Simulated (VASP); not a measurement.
Wanted: the native input for a VASP 6.6.1 run.

- Task: single point
- Functional: PBEsol
- Potentials or basis: VASP PAW PBE potentials, release 64 (Al, Cl)
- Cutoff: 520 eV
- k mesh: 2 × 4 × 1
- Occupations: gaussian, width 0.05 eV
- Spin: no spin polarisation
- Dipole correction: no
- Further INCAR settings: LREAL = Auto; ALGO = Normal; EDIFF = 1e-06; NBANDS = 46

The structure of Al18Cl lies in POSCAR:

```
Al18Cl
1.0
   12.1500000000      0.0000000000      0.0000000000
    0.0000000000      5.7275650000      0.0000000000
    0.0000000000      0.0000000000     15.8637820000
Al Cl
18 1
Direct
    0.0000000000      0.0000000000      0.0630366706
    0.3333333333      0.0000000000      0.0630366706
    0.6666666667      0.0000000000      0.0630366706
    0.0000000000      0.4999999127      0.0630366706
    0.3333333333      0.4999999127      0.0630366706
    0.6666666667      0.4999999127      0.0630366706
    0.1675339918      0.2509364800      0.1538960886
    0.4991548148      0.2508944028      0.1539139280
    0.8333340741      0.2497223515      0.1527010394
    0.1701865021      0.7492004019      0.1549648123
    0.4963088889      0.7491071686      0.1553872210
    0.8333432099      0.7502235243      0.1541339890
    0.0011744033     -0.0004925304      0.2426673539
    0.3332427160      0.0037026206      0.2407235551
    0.6655824691     -0.0004843245      0.2426345748
    0.0014535802      0.5019160848      0.2424734531
    0.3331600823      0.4771093824      0.2513165524
    0.6652725103      0.5018658016      0.2424601523
    0.3314450206      0.6223386378      0.3785722724
```

The input as run:

INCAR

```
SYSTEM = Al18Cl
PREC = Accurate
ENCUT = 520
EDIFF = 1E-6
ISMEAR = 0
SIGMA = 0.05
LREAL = Auto
LASPH = .True.
NELM = 60
ALGO = Normal
ISIF = 2
LWAVE = .False.
LCHARG = .False.
GGA = PS
NBANDS = 46
```

KPOINTS

```
Automatic mesh
0
Gamma
  2 4 1
  0 0 0
```

Potentials or basis: VASP PAW PBE potentials, release 64 (Al, Cl).

Command:

```console
$ cat potpaw_PBE.64/Al/POTCAR potpaw_PBE.64/Cl/POTCAR > POTCAR
$ mpirun -np 1 vasp_std > vasp.out
```

Results of the run:

| Property | Result |
| --- | --- |
| Largest force | 0.358 eV/Å |
| Band gap on the k mesh | zero (an odd number of electrons rules out a gap without spin polarisation) |

Caveat: there is no dipole correction, which matters where the two faces differ; the PAW data sets were made with another functional, which shifts forces and pressure a little.

It took 9.3 min on 1 thread of AMD EPYC 7R13 Processor (Zen 3), with other jobs on the host, peak memory 0.97 GiB.
